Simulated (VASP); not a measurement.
# Hf7S (Im-3m) in VASP: single point with PBE

Aim: the single point of Hf7S with PBE.

Program: VASP 6.6.1. These are calculated values, not measurements. Logs are shortened: lines on timing, memory, paths and dates and some standing lists are left out, and cuts for length are marked.

## (1) The cell of the first run

It takes space group Im-3m (No. 229, cubic). Conventional cell: a = 6.970 Å, b = 6.970 Å, c = 6.970 Å, α = 90.00°, β = 90.00°, γ = 90.00°. Within 4.0 Å of Hf (site symmetry 4/mmm) lie 12 Hf at 3.02 to 3.49 Å and 2 S at 3.49 Å. Within 4.0 Å of Hf (site symmetry -3m) lie 12 Hf at 3.02 to 3.49 Å and 2 S at 3.02 Å. S (site symmetry m-3m) has 14 Hf at 3.02 to 3.49 Å within 4.0 Å.

The cell was generated, and may not be a known phase.

## (2) Single point, PBE

Contents of INCAR:

```
ALGO = Normal ; EDIFF = 1E-6
ENCUT = 500 ; GGA = PE
GGA_COMPAT = False ; ISIF = 2
ISMEAR = 0 ; LASPH = True
LCHARG = True ; LELF = True
LREAL = False ; LVHAR = True
LWAVE = False ; NBANDS = 48
NELM = 120 ; PREC = Accurate
SIGMA = 0.2
```

Contents of KPOINTS:

```
k-points
0
Gamma
  3 3 3
```

Contents of POSCAR:

```
Hf7S
1.0
   -3.4850713137      3.4850713137      3.4850713137
    3.4850713137     -3.4850713137      3.4850713137
    3.4850713137      3.4850713137     -3.4850713137
Hf S
7 1
Direct
    0.0000000000      0.5000000000      0.5000000000
    0.5000000000      0.5000000000      0.0000000000
    0.5000000000      0.0000000000      0.5000000000
    0.0000000000      0.0000000000      0.5000000000
    0.0000000000      0.5000000000      0.0000000000
    0.5000000000      0.0000000000      0.0000000000
    0.5000000000      0.5000000000      0.5000000000
    0.0000000000      0.0000000000      0.0000000000
```

Potentials or basis: VASP PAW PBE potentials, release 64 (Hf_pv, S).

Run with:

```
$ cat potpaw_PBE.64/Hf_pv/POTCAR potpaw_PBE.64/S/POTCAR > POTCAR
$ mpirun -np 1 vasp_std > vasp.out
```

OUTCAR:

```text
EDIFF = 1E-6
   ENCUT = 500
   GGA = PE
   ISIF = 2
   ISMEAR = 0
   LASPH = True
   LREAL = False
   NELM = 120
   PREC = Accurate

 ion  position               nearest neighbor table
   1  0.000  0.500  0.500-   4 3.02   5 3.02   6 3.02   7 3.02   5 3.02   4 3.02   7 3.02   6 3.02
                             2 3.49   2 3.49   3 3.49   3 3.49
   2  0.500  0.500  0.000-   4 3.02   5 3.02   6 3.02   7 3.02   7 3.02   6 3.02   5 3.02   4 3.02
                             3 3.49   1 3.49   1 3.49   3 3.49
   3  0.500  0.000  0.500-   4 3.02   5 3.02   6 3.02   7 3.02   6 3.02   7 3.02   4 3.02   5 3.02
                             2 3.49   1 3.49   1 3.49   2 3.49
   4  0.000  0.000  0.500-   1 3.02   2 3.02   3 3.02   8 3.02   8 3.02   1 3.02   3 3.02   2 3.02
                             7 3.49   5 3.49   5 3.49   6 3.49   7 3.49   6 3.49
   5  0.000  0.500  0.000-   1 3.02   2 3.02   3 3.02   8 3.02   1 3.02   8 3.02   2 3.02   3 3.02
                             7 3.49   4 3.49   4 3.49   7 3.49   6 3.49   6 3.49
   6  0.500  0.000  0.000-   1 3.02   2 3.02   3 3.02   8 3.02   3 3.02   2 3.02   8 3.02   1 3.02
                             7 3.49   7 3.49   4 3.49   4 3.49   5 3.49   5 3.49
   7  0.500  0.500  0.500-   1 3.02   2 3.02   3 3.02   8 3.02   2 3.02   3 3.02   1 3.02   8 3.02
                             6 3.49   6 3.49   4 3.49   5 3.49   4 3.49   5 3.49
   8  0.000  0.000  0.000-   4 3.02   5 3.02   6 3.02   7 3.02   4 3.02   5 3.02   6 3.02   7 3.02

  LATTYP: Found a body centered cubic cell.
 ALAT       =     6.9701426274

  Lattice vectors:

 A1 = (  -3.4850713137,   3.4850713137,   3.4850713137)
 A2 = (   3.4850713137,  -3.4850713137,   3.4850713137)
 A3 = (   3.4850713137,   3.4850713137,  -3.4850713137)

Analysis of symmetry for initial positions (statically):
=====================================================================
 Subroutine PRICEL returns:
 Original cell was already a primitive cell.

 Routine SETGRP: Setting up the symmetry group for a
 body centered cubic supercell.

 Subroutine GETGRP returns: Found 48 space group operations
 (whereof 48 operations were pure point group operations)
 out of a pool of 48 trial point group operations.

The static configuration has the point symmetry O_h .

Analysis of symmetry for dynamics (positions and initial velocities):
=====================================================================
 Subroutine PRICEL returns:
 Original cell was already a primitive cell.

 Routine SETGRP: Setting up the symmetry group for a
 body centered cubic supercell.

 Subroutine GETGRP returns: Found 48 space group operations
 (whereof 48 operations were pure point group operations)
 out of a pool of 48 trial point group operations.

The dynamic configuration has the point symmetry O_h .

 Subroutine INISYM returns: Found 48 space group operations
 (whereof 48 operations are pure point group operations),
 and found     1 'primitive' translations

----------------------------------------------------------------------------------------

                                     Primitive cell

  volume of cell :     169.3148

  direct lattice vectors                    reciprocal lattice vectors
    -3.485071314  3.485071314  3.485071314     0.000000000  0.143469087  0.143469087
     3.485071314 -3.485071314  3.485071314     0.143469087  0.000000000  0.143469087
     3.485071314  3.485071314 -3.485071314     0.143469087  0.143469087  0.000000000

  length of vectors
     6.036320583  6.036320583  6.036320583     0.202895929  0.202895929  0.202895929

  position of ions in fractional coordinates (direct lattice)
     0.000000000  0.500000000  0.500000000
     0.500000000  0.500000000  0.000000000
     0.500000000  0.000000000  0.500000000
     0.000000000  0.000000000  0.500000000
     0.000000000  0.500000000  0.000000000
     0.500000000  0.000000000  0.000000000
     0.500000000  0.500000000  0.500000000
     0.000000000  0.000000000  0.000000000

  ion indices of the primitive-cell ions
   primitive index   ion index
                 1           1
                 2           2
                 3           3
                 4           4
                 5           5
                 6           6
                 7           7
                 8           8

----------------------------------------------------------------------------------------

 KPOINTS: k-points

Automatic generation of k-mesh.
 Grid dimensions read from file:
 generate k-points for:    3    3    3

 Generating k-lattice:

  Cartesian coordinates                     Fractional coordinates (reciprocal lattice)
     0.000000000  0.047823029  0.047823029     0.333333333  0.000000000  0.000000000
     0.047823029  0.000000000  0.047823029     0.000000000  0.333333333  0.000000000
     0.047823029  0.047823029  0.000000000     0.000000000  0.000000000  0.333333333

  Length of vectors
     0.067631976  0.067631976  0.067631976

  Shift w.r.t. Gamma in fractional coordinates (k-lattice)
     0.000000000  0.000000000  0.000000000

 Subroutine IBZKPT returns following result:
 ===========================================

 Found      4 irreducible k-points:

 Following reciprocal coordinates:
            Coordinates               Weight
  0.000000  0.000000  0.000000      1.000000
  0.333333  0.000000  0.000000     12.000000
  0.333333  0.333333  0.000000      8.000000
 -0.333333  0.333333  0.333333      6.000000
   k-points           NKPTS =      4   k-points in BZ     NKDIM =      4   number of bands    NBANDS=     48
   number of dos      NEDOS =    301   number of ions     NIONS =      8
   total plane-waves  NPLWV = 110592
   dimension x,y,z NGX =    48 NGY =   48 NGZ =   48
   dimension x,y,z NGXF=    96 NGYF=   96 NGZF=   96
   ions per type =               7   1
   NGX,Y,Z   is equivalent  to a cutoff of  13.22, 13.22, 13.22 a.u.
   NGXF,Y,Z  is equivalent  to a cutoff of  26.44, 26.44, 26.44 a.u.
 SYSTEM =  unknown system
   PREC   = accura    normal or accurate (medium, high low for compatibility)
   ISTART =      0    job   : 0-new  1-cont  2-samecut
   ICHARG =      2    charge: 1-file 2-atom 10-const
   ISPIN  =      1    spin polarized calculation?
   LNONCOLLINEAR =      F non collinear calculations
   LSORBIT =      F    spin-orbit coupling
   LASPH  =      T    aspherical Exc in radial PAW
   ENCUT  =  500.0 eV  36.75 Ry    6.06 a.u.  11.01 11.01 11.01*2*pi/ulx,y,z
   NELM   =    120;   NELMIN=  2; NELMDL= -5     # of ELM steps
   EDIFF  = 0.1E-05   stopping-criterion for ELM
   LREAL  =      F    real-space projection
   EDIFFG = 0.1E-04   stopping-criterion for IOM
   NSW    =      0    number of steps for IOM
   IBRION =     -1    ionic relax: 0-MD 1-quasi-New 2-CG
   NFREE  =      0    steps in history (QN), initial steepest desc. (CG)
   ISIF   =      2    stress and relaxation
   ISYM   =      2    0-nonsym 1-usesym 2-fastsym
   POTIM  = 0.5000    time-step for ionic-motion
   TEBEG  =    0.0;   TEEND  =   0.0 temperature during run
   PSTRESS=    0.0 pullay stress
   NELECT =      76.0000    total number of electrons
   NUPDOWN=      -1.0000    fix difference up-down
   EMIN   =  10.00;   EMAX   =-10.00  energy-range for DOS
   EFERMI =   0.00;   METHOD = LEGACY
   ISMEAR =     0;   SIGMA  =   0.20  broadening in eV -4-tet -1-fermi 0-gaus
   EFERMI_NEDOS =   21; number of points for ismear=-14 and -15
   IALGO  =     38    algorithm
   IMIX   =      4    mixing-type and parameters
     AMIX     =   0.40;   BMIX     =  1.00
     AMIX_MAG =   1.60;   BMIX_MAG =  1.00
  volume/ion in A,a.u.               =      21.16       142.82
  Fermi-wavevector in a.u.,A,eV,Ry     =   1.253471  2.368717 21.377339  1.571190
  Thomas-Fermi vector in A             =   2.387322
   LORBIT       =      0    0 simple, 1 ext, 2 COOP (PROOUT), +10 PAW based schemes
   GGA     = PE    functional components
   LHFCALC =     F    Hartree Fock is set to
   AEXX    =    0.0000 exact exchange contribution
   IVDW    =     0    specifies the selected vdW correction
   LEPSILON=     F    determine dielectric tensor
   LRPA    =     F    only Hartree local field effects (RPA)
 non-spin polarized calculation
 Gauss-broadening in eV      SIGMA  =   0.20
  energy-cutoff  :      500.00
  volume of cell :      169.31
 maximum number of plane-waves:      4325
 NGX is ok and might be reduce to    48

 number of electron      75.9999990 magnetization

 Free energy of the ion-electron system (eV)
  ---------------------------------------------------
  ext. energy  EPLUGINS =         0.00000000
  ---------------------------------------------------
  free energy    TOTEN  =       -72.68450858 eV

  energy without entropy =      -72.37152927  energy(sigma->0) =      -72.52801892

 E-fermi :   5.2513     XC(G=0): -11.3290

 val. band max:        5.1856173335   @ k =   0.3333   0.0000   0.0000
 cond. band min:       5.2560071591   @ k =   0.3333   0.3333   0.0000
 fundamental gap:      0.0703898257
 Fermi energy:         5.2512681362

 k-point     1 :       0.0000    0.0000    0.0000
  band No.  band energies     occupation
      1     -25.5593      2.00000
      2     -25.5593      2.00000
      3     -25.5593      2.00000
      4     -25.5365      2.00000
      5     -25.5365      2.00000
      6     -25.5365      2.00000
[... 40 lines left out ...]
     47       9.5225      0.00000
     48       9.5248      0.00000

 k-point     2 :       0.3333    0.0000    0.0000
  band No.  band energies     occupation
      1     -25.5162      2.00000
      2     -25.4886      2.00000
      3     -25.4437      2.00000
      4     -25.4349      2.00000
      5     -25.4342      2.00000
      6     -25.3684      2.00000
[... 40 lines left out ...]
     47       7.3973      0.00000
     48       7.6500      0.00000

 k-point     3 :       0.3333    0.3333    0.0000
  band No.  band energies     occupation
      1     -25.4748      2.00000
      2     -25.3999      2.00000
      3     -25.3999      2.00000
      4     -25.3636      2.00000
      5     -25.3391      2.00000
      6     -25.3391      2.00000
[... 40 lines left out ...]
     47       7.9751      0.00000
     48       7.9783      0.00000

 k-point     4 :      -0.3333    0.3333    0.3333
  band No.  band energies     occupation
      1     -25.4595      2.00000
      2     -25.3902      2.00000
      3     -25.3902      2.00000
      4     -25.3354      2.00000
      5     -25.3040      2.00000
      6     -25.2920      2.00000
[... 40 lines left out ...]
     47       7.0975      0.00000
     48       7.8327      0.00000

------------------------ aborting loop because EDIFF is reached ----------------------------------------

  FORCE on cell =-STRESS in cart. coord.  units (eV):
  Direction    XX          YY          ZZ          XY          YZ          ZX
  --------------------------------------------------------------------------------------
  -------------------------------------------------------------------------------------
  Total       -0.5502269     -0.5502269     -0.5502269      0.0000000     -0.0000000      0.0000000
  in kB       -5.2066381     -5.2066381     -5.2066381      0.0000000     -0.0000000      0.0000000
  external PRESSURE =      -5.2066381 kB  Pullay stress =       0.0000000 kB

 VOLUME and BASIS-vectors are now :
 -----------------------------------------------------------------------------
  energy-cutoff  :      500.00
  volume of cell :      169.31
      direct lattice vectors                 reciprocal lattice vectors
    -3.485071314  3.485071314  3.485071314     0.000000000  0.143469087  0.143469087
     3.485071314 -3.485071314  3.485071314     0.143469087  0.000000000  0.143469087
     3.485071314  3.485071314 -3.485071314     0.143469087  0.143469087  0.000000000

 POSITION                                       TOTAL-FORCE (eV/Angst)
 -----------------------------------------------------------------------------------
      3.48507      0.00000      0.00000         0.000000     -0.000000     -0.000000
      0.00000      0.00000      3.48507        -0.000000     -0.000000     -0.000000
      0.00000      3.48507      0.00000         0.000000      0.000000     -0.000000
      1.74254      1.74254     -1.74254        -0.000000     -0.000000      0.000000
      1.74254     -1.74254      1.74254        -0.000000      0.000000     -0.000000
     -1.74254      1.74254      1.74254         0.000000      0.000000      0.000000
      1.74254      1.74254      1.74254        -0.000000      0.000000     -0.000000
      0.00000      0.00000      0.00000        -0.000000      0.000000      0.000000
 -----------------------------------------------------------------------------------
    total drift:                                0.000000      0.000000     -0.000000

  FREE ENERGIE OF THE ION-ELECTRON SYSTEM (eV)
  ---------------------------------------------------
  free  energy   TOTEN  =       -72.6845085764 eV

  energy  without entropy=      -72.3715292666  energy(sigma->0) =      -72.52801892
```

It took 1.8 min on 1 thread of Intel Xeon 8481C, shared host; peak memory 0.31 GiB.

What came out:

```yaml
Free_energy: -72.6845 eV
Pressure: -0.5 GPa
Band_gap_on_the_k_mesh: zero (bands 38 and 39 overlap by 0.11 eV)
```

Levels at points of the mesh, in eV from the Fermi level:
| k point | band 34 | band 35 | band 36 | band 37 | band 38 | band 39 | band 40 | band 41 |
| --- | --- | --- | --- | --- | --- | --- | --- | --- |
| (0.00, 0.00, 0.00) | -0.76 | -0.76 | -0.76 | -0.38 | 0.12 | 0.12 | 0.12 | 1.24 |

Caveat: the k points lie up to 0.42 Å⁻¹ apart; spin-orbit coupling is left out, which moves the levels of the heavy elements.

The gap in the log of VASP goes by the Fermi energy; the results here count the filled bands.